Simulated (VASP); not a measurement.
# GaN (P1) in VASP: single point with r2SCAN

Aim: the single point of GaN with r2SCAN.

Everything below comes from runs of VASP 6.6.1. Logs are shortened: lines on timing, memory, paths and dates and some standing lists are left out, and cuts for length are marked.

## Step 1: The cell of the first run

The typed cell holds 8 atoms: a = 3.183 Å, b = 3.183 Å, c = 10.387 Å, α = 88.24°, β = 86.49°, γ = 60.00°.

## Step 2: Single point, r2SCAN

POSCAR

```
GaN
1.0
   -3.1830984305      0.0000000000      0.0000000000
   -1.5915492152     -2.7566441035      0.0000000000
   -0.6366196861      0.0000000000     10.3671924820
Ga N
4 4
Direct
    0.3021723229      0.3333333333      0.1558050524
    0.2021723229      0.3333333333      0.6558050524
    0.4855056562      0.6666666667      0.9058050524
    0.5855056562      0.6666666667      0.4058050524
    0.1644943438      0.3333333333      0.8441949476
    0.2644943438      0.3333333333      0.3441949476
    0.6478276771      0.6666666667      0.0941949476
    0.5478276771      0.6666666667      0.5941949476
```

INCAR.step1

```
PREC = Accurate
ENCUT = 520
ISMEAR = 0
SIGMA = 0.05
LREAL = F
LASPH = T
NELM = 100
NBANDS = 46
GGA = PE
ALGO = Normal
EDIFF = 1E-4
LWAVE = T
LCHARG = F
```

INCAR.step2

```
PREC = Accurate
ENCUT = 520
EDIFF = 1E-6
ISMEAR = 0
SIGMA = 0.05
LREAL = F
LASPH = T
NELM = 100
ALGO = Normal
ISIF = 2
LWAVE = F
LCHARG = F
METAGGA = R2SCAN
LMIXTAU = T
NBANDS = 46
ISTART = 1
```

KPOINTS

```
Automatic mesh
0
Gamma
  10 10 3
```

Potentials or basis: VASP PAW PBE potentials, release 64 (Ga_d, N).

On the command line:

```bash
> cat potpaw_PBE.64/Ga_d/POTCAR potpaw_PBE.64/N/POTCAR > POTCAR
> cp INCAR.step1 INCAR
> mpirun -np 1 vasp_std > vasp.out
> cp INCAR.step2 INCAR
> mpirun -np 1 vasp_std > vasp.out
```

OUTCAR:

```text
PREC = Accurate
   ENCUT = 520
   EDIFF = 1E-6
   ISMEAR = 0
   LREAL = F
   LASPH = T
   NELM = 100
   ISIF = 2
   METAGGA = R2SCAN
   ISTART = 1

 ion  position               nearest neighbor table
   1  0.302  0.333  0.156-   7 1.95   7 1.95   7 1.95   6 1.95   3 2.91
   2  0.202  0.333  0.656-   8 1.95   8 1.95   8 1.95   5 1.95
   3  0.486  0.667  0.906-   5 1.95   5 1.95   5 1.95   7 2.05   1 2.91
   4  0.586  0.667  0.406-   6 1.95   6 1.95   6 1.95   8 1.95
   5  0.164  0.333  0.844-   3 1.95   3 1.95   3 1.95   2 1.95
   6  0.264  0.333  0.344-   4 1.95   4 1.95   4 1.95   1 1.95
   7  0.648  0.667  0.094-   1 1.95   1 1.95   1 1.95   3 2.05
   8  0.548  0.667  0.594-   2 1.95   2 1.95   2 1.95   4 1.95

  LATTYP: Found a base centered monoclinic cell.
 ALAT       =     3.1830984305
 B/A-ratio  =     1.7320508075
 C/A-ratio  =     3.2630849517
 COS(beta)  =    -0.0612916927

  Lattice vectors:

 A1 = (   1.5915492153,  -2.7566441035,   0.0000000000)
 A2 = (   1.5915492152,   2.7566441035,   0.0000000000)
 A3 = (  -0.6366196861,   0.0000000000,  10.3671924820)

Analysis of symmetry for initial positions (statically):
=====================================================================
 Subroutine PRICEL returns:
 Original cell was already a primitive cell.

 Routine SETGRP: Setting up the symmetry group for a
 base centered monoclinic supercell.

 Subroutine GETGRP returns: Found  1 space group operations
 (whereof  1 operations were pure point group operations)
 out of a pool of  4 trial point group operations.

The static configuration has the point symmetry C_1 .

Analysis of symmetry for dynamics (positions and initial velocities):
=====================================================================
 Subroutine PRICEL returns:
 Original cell was already a primitive cell.

 Routine SETGRP: Setting up the symmetry group for a
 base centered monoclinic supercell.

 Subroutine GETGRP returns: Found  1 space group operations
 (whereof  1 operations were pure point group operations)
 out of a pool of  4 trial point group operations.

The dynamic configuration has the point symmetry C_1 .

 Subroutine INISYM returns: Found  1 space group operations
 (whereof  1 operations are pure point group operations),
 and found     1 'primitive' translations

----------------------------------------------------------------------------------------

                                     Primitive cell

  volume of cell :      90.9687

  direct lattice vectors                    reciprocal lattice vectors
    -3.183098430  0.000000000  0.000000000    -0.314159308  0.181379961 -0.019291626
    -1.591549215 -2.756644104  0.000000000     0.000000000 -0.362759922  0.000000000
    -0.636619686  0.000000000 10.367192482     0.000000000  0.000000000  0.096458130

  length of vectors
     3.183098430  3.183098430 10.386720588     0.363272526  0.362759922  0.096458130

  position of ions in fractional coordinates (direct lattice)
     0.302172323  0.333333333  0.155805052
     0.202172323  0.333333333  0.655805052
     0.485505656  0.666666667  0.905805052
     0.585505656  0.666666667  0.405805052
     0.164494344  0.333333333  0.844194948
     0.264494344  0.333333333  0.344194948
     0.647827677  0.666666667  0.094194948
     0.547827677  0.666666667  0.594194948

  ion indices of the primitive-cell ions
   primitive index   ion index
                 1           1
                 2           2
                 3           3
                 4           4
                 5           5
                 6           6
                 7           7
                 8           8

----------------------------------------------------------------------------------------

 KPOINTS: Automatic mesh

Automatic generation of k-mesh.
 Grid dimensions read from file:
 generate k-points for:   10   10    3

 Generating k-lattice:

  Cartesian coordinates                     Fractional coordinates (reciprocal lattice)
    -0.031415931  0.018137996 -0.001929163     0.100000000 -0.000000000  0.000000000
     0.000000000 -0.036275992  0.000000000     0.000000000  0.100000000  0.000000000
     0.000000000  0.000000000  0.032152710     0.000000000  0.000000000  0.333333333

  Length of vectors
     0.036327253  0.036275992  0.032152710

  Shift w.r.t. Gamma in fractional coordinates (k-lattice)
     0.000000000  0.000000000  0.000000000

 Subroutine IBZKPT returns following result:
 ===========================================

 Found    152 irreducible k-points:

 Following reciprocal coordinates:
            Coordinates               Weight
  0.000000  0.000000  0.000000      1.000000
  0.100000 -0.000000 -0.000000      2.000000
 -0.100000 -0.100000  0.000000      2.000000
  0.200000 -0.000000 -0.000000      2.000000
 -0.200000 -0.200000  0.000000      2.000000
  0.300000  0.000000  0.000000      2.000000
[... 16 lines left out ...]
  0.300000  0.400000  0.000000      2.000000
 -0.200000  0.100000  0.000000      2.000000
 [... further k-points ...]
   k-points           NKPTS =    152   k-points in BZ     NKDIM =    152   number of bands    NBANDS=     46
   number of dos      NEDOS =    301   number of ions     NIONS =      8
   total plane-waves  NPLWV =  46080
   dimension x,y,z NGX =    24 NGY =   24 NGZ =   80
   dimension x,y,z NGXF=    48 NGYF=   48 NGZF=  160
   ions per type =               4   4
   NGX,Y,Z   is equivalent  to a cutoff of  12.53, 12.53, 12.80 a.u.
   NGXF,Y,Z  is equivalent  to a cutoff of  25.07, 25.07, 25.61 a.u.
 SYSTEM =  unknown system
   PREC   = accura    normal or accurate (medium, high low for compatibility)
   ISTART =      1    job   : 0-new  1-cont  2-samecut
   ICHARG =      0    charge: 1-file 2-atom 10-const
   ISPIN  =      1    spin polarized calculation?
   LNONCOLLINEAR =      F non collinear calculations
   LSORBIT =      F    spin-orbit coupling
   LASPH  =      T    aspherical Exc in radial PAW
   ENCUT  =  520.0 eV  38.22 Ry    6.18 a.u.   5.92  5.92 19.31*2*pi/ulx,y,z
   NELM   =    100;   NELMIN=  2; NELMDL=  0     # of ELM steps
   EDIFF  = 0.1E-05   stopping-criterion for ELM
   LREAL  =      F    real-space projection
   EDIFFG = 0.1E-04   stopping-criterion for IOM
   NSW    =      0    number of steps for IOM
   IBRION =     -1    ionic relax: 0-MD 1-quasi-New 2-CG
   NFREE  =      0    steps in history (QN), initial steepest desc. (CG)
   ISIF   =      2    stress and relaxation
   ISYM   =      2    0-nonsym 1-usesym 2-fastsym
   POTIM  = 0.5000    time-step for ionic-motion
   TEBEG  =    0.0;   TEEND  =   0.0 temperature during run
   PSTRESS=    0.0 pullay stress
   NELECT =      72.0000    total number of electrons
   NUPDOWN=      -1.0000    fix difference up-down
   EMIN   =  10.00;   EMAX   =-10.00  energy-range for DOS
   EFERMI =   0.00;   METHOD = LEGACY
   ISMEAR =     0;   SIGMA  =   0.05  broadening in eV -4-tet -1-fermi 0-gaus
   EFERMI_NEDOS =   21; number of points for ismear=-14 and -15
   IALGO  =     38    algorithm
   IMIX   =      4    mixing-type and parameters
     AMIX     =   0.40;   BMIX     =  1.00
     AMIX_MAG =   1.60;   BMIX_MAG =  1.00
  volume/ion in A,a.u.               =      11.37        76.74
  Fermi-wavevector in a.u.,A,eV,Ry     =   1.514334  2.861676 31.200984  2.293208
  Thomas-Fermi vector in A             =   2.624005
   LORBIT       =      0    0 simple, 1 ext, 2 COOP (PROOUT), +10 PAW based schemes
   METAGGA = R2SCAN    functional components
   LHFCALC =     F    Hartree Fock is set to
   AEXX    =    0.0000 exact exchange contribution
   IVDW    =     0    specifies the selected vdW correction
   LEPSILON=     F    determine dielectric tensor
   LRPA    =     F    only Hartree local field effects (RPA)
 non-spin polarized calculation
 Gauss-broadening in eV      SIGMA  =   0.05
  energy-cutoff  :      520.00
  volume of cell :       90.97
 maximum number of plane-waves:      2478
   NGX = 11   NGY = 11   NGZ = 39

 number of electron      71.9999988 magnetization

 Free energy of the ion-electron system (eV)
  ---------------------------------------------------
  ext. energy  EPLUGINS =         0.00000000
  ---------------------------------------------------
  free energy    TOTEN  =       -87.25473021 eV

  energy without entropy =      -87.25473021  energy(sigma->0) =      -87.25473021

 E-fermi :   5.4919     XC(G=0): -12.6759

 val. band max:        5.2909062353   @ k =   0.0000   0.0000   0.0000
 cond. band min:       7.3143236325   @ k =   0.0000   0.0000   0.0000
 fundamental gap:      2.0234173973
 Fermi energy:         5.4919467700

 k-point     1 :       0.0000    0.0000    0.0000
  band No.  band energies     occupation
      1     -11.7003      2.00000
      2     -11.1515      2.00000
      3     -11.0475      2.00000
      4     -10.6349      2.00000
      5      -8.8985      2.00000
      6      -8.8539      2.00000
[... 38 lines left out ...]
     45      15.8757      0.00000
     46      15.9634      0.00000

 k-point     2 :       0.1000   -0.0000   -0.0000
  band No.  band energies     occupation
      1     -11.6012      2.00000
      2     -11.0884      2.00000
      3     -10.9787      2.00000
      4     -10.6060      2.00000
      5      -8.8842      2.00000
      6      -8.8364      2.00000
[... 38 lines left out ...]
     45      15.7997      0.00000
     46      16.0863      0.00000

 k-point     3 :      -0.1000   -0.1000    0.0000
  band No.  band energies     occupation
      1     -11.6011      2.00000
      2     -11.0872      2.00000
      3     -10.9793      2.00000
      4     -10.6053      2.00000
      5      -8.8833      2.00000
      6      -8.8450      2.00000
[... 1018 lines left out ...]
     45      15.3325      0.00000
     46      15.5089      0.00000

 k-point    24 :      -0.2000    0.1000    0.0000
  band No.  band energies     occupation
      1     -11.1405      2.00000
      2     -10.8128      2.00000
      3     -10.6992      2.00000
      4     -10.4845      2.00000
      5      -8.8170      2.00000
      6      -8.7481      2.00000
[... 38 lines left out ...]
     45      14.6255      0.00000
     46      15.6892      0.00000

 [... further k-points ...]
[... 5 lines left out ...]
  --------------------------------------------------------------------------------------
  -------------------------------------------------------------------------------------
  Total       -0.5273858      0.7025860      0.5326205     -0.4293271     -0.2711656      2.9236505
  in kB       -9.2885329     12.3742291      9.3807278     -7.5614829     -4.7758786     51.4925159
  external PRESSURE =       4.1554747 kB  Pullay stress =       0.0000000 kB

 VOLUME and BASIS-vectors are now :
 -----------------------------------------------------------------------------
  energy-cutoff  :      520.00
  volume of cell :       90.97
      direct lattice vectors                 reciprocal lattice vectors
    -3.183098430  0.000000000  0.000000000    -0.314159308  0.181379961 -0.019291626
    -1.591549215 -2.756644104  0.000000000     0.000000000 -0.362759922  0.000000000
    -0.636619686  0.000000000 10.367192482     0.000000000  0.000000000  0.096458130

 POSITION                                       TOTAL-FORCE (eV/Angst)
 -----------------------------------------------------------------------------------
     -1.59155     -0.91888      1.61526         0.149774      0.174311      0.182830
     -1.59155     -0.91888      6.79886        -0.063362      0.019568     -0.090557
     -3.18310     -1.83776      9.39066        -0.877440     -0.103782      0.380861
     -3.18310     -1.83776      4.20706         0.016686      0.005096     -0.077300
     -1.59155     -0.91888      8.75193        -0.247144      0.143827     -0.063676
     -1.59155     -0.91888      3.56834         0.051043     -0.018021      0.090256
     -3.18310     -1.83776      0.97654         0.974818     -0.227235     -0.484845
     -3.18310     -1.83776      6.16013        -0.004375      0.006236      0.062431
 -----------------------------------------------------------------------------------
    total drift:                                0.000254      0.009819      0.064632

  FREE ENERGIE OF THE ION-ELECTRON SYSTEM (eV)
  ---------------------------------------------------
  free  energy   TOTEN  =       -87.2547302120 eV

  energy  without entropy=      -87.2547302120  energy(sigma->0) =      -87.25473021
```

It took 38 min on 1 thread of Intel Xeon 8259CL, shared host; peak memory 0.55 GiB.

Results:

* Free energy: -87.2547 eV
* Pressure: 0.4 GPa
* Largest force: 1.112 eV/Å
* Band gap on the k mesh: 2.02 eV

Forces in eV/Å, atoms in the order of the input:
```
Ga   0.150  0.174  0.183
Ga  -0.063  0.020 -0.091
Ga  -0.877 -0.104  0.381
Ga   0.017  0.005 -0.077
N   -0.247  0.144 -0.064
N    0.051 -0.018  0.090
N    0.975 -0.227 -0.485
N   -0.004  0.006  0.062
```

Stress tensor (GPa, compression positive):
```
-0.93 -0.76  5.15
-0.76  1.24 -0.48
 5.15 -0.48  0.94
```

Caveat: the PAW data sets were made with another functional, which shifts forces and pressure a little.
